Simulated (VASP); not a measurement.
# InAs (P1) in VASP: single point with PBE

Aim: the single point of InAs with PBE.

Everything below comes from runs of VASP 6.6.1. Logs are shortened: lines on timing, memory, paths and dates and some standing lists are left out, and cuts for length are marked.

## Step 1: The cell of the first run

The typed cell holds 16 atoms: a = 7.073 Å, b = 7.073 Å, c = 7.073 Å, α = 90.00°, β = 90.00°, γ = 90.00°.

## Step 2: Single point, PBE

INCAR

```
SYSTEM = InAs
PREC = Accurate
ENCUT = 520
EDIFF = 1E-6
ISMEAR = -1
SIGMA = 0.02
LREAL = Auto
LASPH = .True.
NELM = 80
ALGO = Normal
ISIF = 2
LWAVE = .False.
LCHARG = .False.
GGA = PE
NBANDS = 86
```

KPOINTS

```
regular mesh
0
Gamma
  2 2 2
  0 0 0
```

POSCAR

```
InAs
1.0
    7.0730821581      0.0000000000      0.0000000000
    0.0000000000      7.0730821581      0.0000000000
    0.0000000000      0.0000000000      7.0730821581
In As
8 8
Direct
    0.0039192249     -0.0082056165     -0.0040736131
   -0.0075142631      0.0020685466      0.4910123935
    0.0048734059      0.5092470184      0.0028253595
    0.0047914048      0.4783146759      0.5050226931
    0.4958775993     -0.0028728636      0.0005701899
    0.4995689179      0.0044942218      0.4928692926
    0.5048124594      0.5003148445      0.0000087656
    0.4999394777      0.4998511145      0.5013653059
    0.2579183953      0.2476585116      0.2277748178
    0.2543384849      0.2438552192      0.7355674491
    0.2213439580      0.7501128760      0.2694608881
    0.2737212656      0.7662704715      0.7427624736
    0.7630256343      0.2587953821      0.2574483032
    0.7543577016      0.2334953791      0.7487136275
    0.7391688493      0.7664893294      0.2541667069
    0.7546435741      0.7618880821      0.7417737957
```

Potentials or basis: VASP PAW PBE potentials, release 64 (In_d, As).

Launch:

```console
$ cat potpaw_PBE.64/In_d/POTCAR potpaw_PBE.64/As/POTCAR > POTCAR
$ mpirun -np 1 vasp_std > vasp.out
```

OUTCAR:

```text
SYSTEM = InAs
   PREC = Accurate
   ENCUT = 520
   EDIFF = 1E-6
   ISMEAR = -1
   LREAL = Auto
   LASPH = .True.
   NELM = 80
   ISIF = 2
   GGA = PE

 ion  position               nearest neighbor table
   1  0.004  0.992  0.996-  16 3.00  11 3.01  14 3.02   9 3.03  15 3.06  12 3.06  10 3.12  13 3.15
                             3 3.41   5 3.48   2 3.50   2 3.57   5 3.59   3 3.66
   2  0.992  0.002  0.491-  11 2.87  13 2.94  15 2.97  14 2.97  16 2.98  10 3.06  12 3.15   9 3.16
                             4 3.37   6 3.49   1 3.50   1 3.57   6 3.59   4 3.71
   3  0.005  0.509  0.003-  11 2.97   9 3.03  13 3.05  16 3.12  15 3.16  14 3.19  10 3.20  12 3.21
                             1 3.41   4 3.53   7 3.54   7 3.54   4 3.56   1 3.66
   4  0.005  0.478  0.505-  13 2.90  10 2.92  11 2.97  14 3.02   9 3.12  16 3.16  12 3.25  15 3.29
                             2 3.37   8 3.51   3 3.53   3 3.56   8 3.57   2 3.71
   5  0.496  0.997  0.001-  12 2.91   9 2.92  15 2.97  14 3.05  16 3.08  10 3.08  13 3.21  11 3.23
                             1 3.48   6 3.48   7 3.51   7 3.56   6 3.59   1 3.59
   6  0.500  0.004  0.493-  12 2.92  15 2.93  10 2.97  14 3.02  16 3.05   9 3.07  13 3.08  11 3.10
                             5 3.48   2 3.49   8 3.50   8 3.57   2 3.59   5 3.59
   7  0.505  0.500  0.000-   9 2.97  12 3.09  15 3.09  13 3.09  14 3.14  16 3.14  10 3.15  11 3.28
                             5 3.51   8 3.53   3 3.54   3 3.54   8 3.55   5 3.56
   8  0.500  0.500  0.501-  12 3.00  10 3.01  13 3.06  15 3.08  16 3.09  11 3.12  14 3.14   9 3.14
                             6 3.50   4 3.51   7 3.53   7 3.55   6 3.57   4 3.57
   9  0.258  0.248  0.228-   5 2.92   7 2.97   3 3.03   1 3.03   6 3.07   4 3.12   8 3.14   2 3.16
[... 9 lines left out ...]
  14  0.754  0.233  0.749-   2 2.97   1 3.02   4 3.02   6 3.02   5 3.05   7 3.14   8 3.14   3 3.19

  15  0.739  0.766  0.254-   6 2.93   2 2.97   5 2.97   1 3.06   8 3.08   7 3.09   3 3.16   4 3.29

  16  0.755  0.762  0.742-   2 2.98   1 3.00   6 3.05   5 3.08   8 3.09   3 3.12   7 3.14   4 3.16

  LATTYP: Found a simple cubic cell.
 ALAT       =     7.0730821581

  Lattice vectors:

 A1 = (   7.0730821581,   0.0000000000,   0.0000000000)
 A2 = (   0.0000000000,   7.0730821581,   0.0000000000)
 A3 = (   0.0000000000,   0.0000000000,   7.0730821581)

Analysis of symmetry for initial positions (statically):
=====================================================================
 Subroutine PRICEL returns:
 Original cell was already a primitive cell.

 Routine SETGRP: Setting up the symmetry group for a
 simple cubic supercell.

 Subroutine GETGRP returns: Found  1 space group operations
 (whereof  1 operations were pure point group operations)
 out of a pool of 48 trial point group operations.

The static configuration has the point symmetry C_1 .

Analysis of symmetry for dynamics (positions and initial velocities):
=====================================================================
 Subroutine PRICEL returns:
 Original cell was already a primitive cell.

 Routine SETGRP: Setting up the symmetry group for a
 simple cubic supercell.

 Subroutine GETGRP returns: Found  1 space group operations
 (whereof  1 operations were pure point group operations)
 out of a pool of 48 trial point group operations.

The dynamic configuration has the point symmetry C_1 .

 Subroutine INISYM returns: Found  1 space group operations
 (whereof  1 operations are pure point group operations),
 and found     1 'primitive' translations

----------------------------------------------------------------------------------------

                                     Primitive cell

  volume of cell :     353.8556

  direct lattice vectors                    reciprocal lattice vectors
     7.073082158  0.000000000  0.000000000     0.141381081  0.000000000  0.000000000
     0.000000000  7.073082158  0.000000000     0.000000000  0.141381081  0.000000000
     0.000000000  0.000000000  7.073082158     0.000000000  0.000000000  0.141381081

  length of vectors
     7.073082158  7.073082158  7.073082158     0.141381081  0.141381081  0.141381081

  position of ions in fractional coordinates (direct lattice)
     0.003919225  0.991794384  0.995926387
     0.992485737  0.002068547  0.491012394
     0.004873406  0.509247018  0.002825360
     0.004791405  0.478314676  0.505022693
     0.495877599  0.997127136  0.000570190
     0.499568918  0.004494222  0.492869293
[... 8 lines left out ...]
     0.739168849  0.766489329  0.254166707
     0.754643574  0.761888082  0.741773796

  ion indices of the primitive-cell ions
   primitive index   ion index
                 1           1
                 2           2
                 3           3
                 4           4
                 5           5
                 6           6
[... 8 lines left out ...]
                15          15
                16          16

----------------------------------------------------------------------------------------

 KPOINTS: regular mesh

Automatic generation of k-mesh.
 Grid dimensions read from file:
 generate k-points for:    2    2    2

 Generating k-lattice:

  Cartesian coordinates                     Fractional coordinates (reciprocal lattice)
     0.070690540  0.000000000  0.000000000     0.500000000  0.000000000  0.000000000
     0.000000000  0.070690540  0.000000000     0.000000000  0.500000000  0.000000000
     0.000000000  0.000000000  0.070690540     0.000000000  0.000000000  0.500000000

  Length of vectors
     0.070690540  0.070690540  0.070690540

  Shift w.r.t. Gamma in fractional coordinates (k-lattice)
     0.000000000  0.000000000  0.000000000

 Subroutine IBZKPT returns following result:
 ===========================================

 Found      8 irreducible k-points:

 Following reciprocal coordinates:
            Coordinates               Weight
  0.000000  0.000000  0.000000      1.000000
  0.500000  0.000000  0.000000      1.000000
  0.000000  0.500000  0.000000      1.000000
  0.000000  0.000000  0.500000      1.000000
  0.500000  0.500000  0.000000      1.000000
  0.000000  0.500000  0.500000      1.000000
  0.500000  0.000000  0.500000      1.000000
  0.500000  0.500000  0.500000      1.000000
   k-points           NKPTS =      8   k-points in BZ     NKDIM =      8   number of bands    NBANDS=     86
   number of dos      NEDOS =    301   number of ions     NIONS =     16
   total plane-waves  NPLWV = 157464
   dimension x,y,z NGX =    54 NGY =   54 NGZ =   54
   dimension x,y,z NGXF=   108 NGYF=  108 NGZF=  108
   ions per type =               8   8
   NGX,Y,Z   is equivalent  to a cutoff of  12.69, 12.69, 12.69 a.u.
   NGXF,Y,Z  is equivalent  to a cutoff of  25.38, 25.38, 25.38 a.u.
 SYSTEM =  InAs
   PREC   = accura    normal or accurate (medium, high low for compatibility)
   ISTART =      0    job   : 0-new  1-cont  2-samecut
   ICHARG =      2    charge: 1-file 2-atom 10-const
   ISPIN  =      1    spin polarized calculation?
   LNONCOLLINEAR =      F non collinear calculations
   LSORBIT =      F    spin-orbit coupling
   LASPH  =      T    aspherical Exc in radial PAW
   ENCUT  =  520.0 eV  38.22 Ry    6.18 a.u.  13.15 13.15 13.15*2*pi/ulx,y,z
   NELM   =     80;   NELMIN=  2; NELMDL= -5     # of ELM steps
   EDIFF  = 0.1E-05   stopping-criterion for ELM
   LREAL  =      T    real-space projection
   EDIFFG = 0.1E-04   stopping-criterion for IOM
   NSW    =      0    number of steps for IOM
   IBRION =     -1    ionic relax: 0-MD 1-quasi-New 2-CG
   NFREE  =      0    steps in history (QN), initial steepest desc. (CG)
   ISIF   =      2    stress and relaxation
   ISYM   =      2    0-nonsym 1-usesym 2-fastsym
   POTIM  = 0.5000    time-step for ionic-motion
   TEBEG  =    0.0;   TEEND  =   0.0 temperature during run
   PSTRESS=    0.0 pullay stress
   NELECT =     144.0000    total number of electrons
   NUPDOWN=      -1.0000    fix difference up-down
   EMIN   =  10.00;   EMAX   =-10.00  energy-range for DOS
   EFERMI =   0.00;   METHOD = LEGACY
   ISMEAR =    -1;   SIGMA  =   0.02  broadening in eV -4-tet -1-fermi 0-gaus
   EFERMI_NEDOS =   21; number of points for ismear=-14 and -15
   IALGO  =     38    algorithm
   IMIX   =      4    mixing-type and parameters
     AMIX     =   0.40;   BMIX     =  1.00
     AMIX_MAG =   1.60;   BMIX_MAG =  1.00
  volume/ion in A,a.u.               =      22.12       149.25
  Fermi-wavevector in a.u.,A,eV,Ry     =   1.213166  2.292552 20.024676  1.471772
  Thomas-Fermi vector in A             =   2.348627
   LORBIT       =      0    0 simple, 1 ext, 2 COOP (PROOUT), +10 PAW based schemes
   GGA     = PE    functional components
   LHFCALC =     F    Hartree Fock is set to
   AEXX    =    0.0000 exact exchange contribution
   IVDW    =     0    specifies the selected vdW correction
   LEPSILON=     F    determine dielectric tensor
   LRPA    =     F    only Hartree local field effects (RPA)
 non-spin polarized calculation
  energy-cutoff  :      520.00
  volume of cell :      353.86
 maximum number of plane-waves:      9568
 NGX is ok and might be reduce to    54
   NGX = 27   NGY = 27   NGZ = 27

 number of electron     144.0000005 magnetization

 Free energy of the ion-electron system (eV)
  ---------------------------------------------------
  ext. energy  EPLUGINS =         0.00000000
  ---------------------------------------------------
  free energy    TOTEN  =       -54.74531781 eV

  energy without entropy =      -54.73081991  energy(sigma->0) =      -54.73806886

 E-fermi :   6.9847     XC(G=0): -10.5700

 val. band max:        6.9282920036   @ k =   0.0000   0.5000   0.0000
 cond. band min:       6.9925221505   @ k =   0.0000   0.0000   0.5000
 fundamental gap:      0.0642301469
 Fermi energy:         6.9847130810

 k-point     1 :       0.0000    0.0000    0.0000
  band No.  band energies     occupation
      1      -7.5030      2.00000
      2      -7.4932      2.00000
      3      -7.4903      2.00000
      4      -7.3877      2.00000
      5      -7.3842      2.00000
      6      -7.3597      2.00000
[... 685 lines left out ...]
     83      10.9711      0.00000
     84      11.0596      0.00000
 [bands above 84 left out]

------------------------ aborting loop because EDIFF is reached ----------------------------------------

  FORCE on cell =-STRESS in cart. coord.  units (eV):
  Direction    XX          YY          ZZ          XY          YZ          ZX
  --------------------------------------------------------------------------------------
  -------------------------------------------------------------------------------------
  Total        5.1032636      6.5865191      5.1475882     -0.0751643      0.5017177     -0.6448472
  in kB       23.1064102     29.8222517     23.3071015     -0.3403266      2.2716632     -2.9197206
  external PRESSURE =      25.4119211 kB  Pullay stress =       0.0000000 kB

 VOLUME and BASIS-vectors are now :
 -----------------------------------------------------------------------------
  energy-cutoff  :      520.00
  volume of cell :      353.86
      direct lattice vectors                 reciprocal lattice vectors
     7.073082158  0.000000000  0.000000000     0.141381081  0.000000000  0.000000000
     0.000000000  7.073082158  0.000000000     0.000000000  0.141381081  0.000000000
     0.000000000  0.000000000  7.073082158     0.000000000  0.000000000  0.141381081

 POSITION                                       TOTAL-FORCE (eV/Angst)
 -----------------------------------------------------------------------------------
      0.02772      7.01504      7.04427        -0.042053      0.208818     -0.028175
      7.01993      0.01463      3.47297         0.174159     -0.052322      0.070029
      0.03447      3.60195      0.01998        -0.043586     -0.064197     -0.158314
      0.03389      3.38316      3.57207         0.013966      0.424397      0.056891
      3.50738      7.05276      0.00403         0.169720     -0.037296      0.103610
      3.53349      0.03179      3.48610        -0.021905      0.116982     -0.084917
[... 8 lines left out ...]
      5.22820      5.42144      1.79774        -0.508273      0.224129     -0.108216
      5.33766      5.38890      5.24663         0.320522     -0.157849     -0.165494
 -----------------------------------------------------------------------------------
    total drift:                                0.035227      0.010024      0.014915

  FREE ENERGIE OF THE ION-ELECTRON SYSTEM (eV)
  ---------------------------------------------------
  free  energy   TOTEN  =       -54.7453178071 eV

  energy  without entropy=      -54.7308199132  energy(sigma->0) =      -54.73806886
```

Wall time 9.5 min (1 thread of Intel Xeon 8259CL, shared host); peak memory 0.45 GiB.

What came out:

```
Free energy            : -54.7453 eV
Pressure               : 2.5 GPa
Largest force          : 0.566 eV/Å
Band gap on the k mesh : zero (bands 72 and 73 overlap by 0.90 eV)
```

Forces in eV/Å, atoms in the order of the input:
```
In  -0.042  0.209 -0.028
In   0.174 -0.052  0.070
In  -0.044 -0.064 -0.158
In   0.014  0.424  0.057
In   0.170 -0.037  0.104
In  -0.022  0.117 -0.085
In   0.010  0.081 -0.018
In   0.068  0.052 -0.101
As   0.107 -0.288 -0.220
As  -0.192 -0.018 -0.349
As  -0.255 -0.205  0.330
As   0.167 -0.028  0.219
As   0.213  0.006  0.181
As  -0.181 -0.261  0.274
As  -0.508  0.224 -0.108
As   0.321 -0.158 -0.165
```

Caveat: the k points lie up to 0.44 Å⁻¹ apart, too coarse for converged energies and pressures of a metal; the atoms stand as in a frame of molecular dynamics; spin-orbit coupling is left out, which moves the levels of the heavy elements.
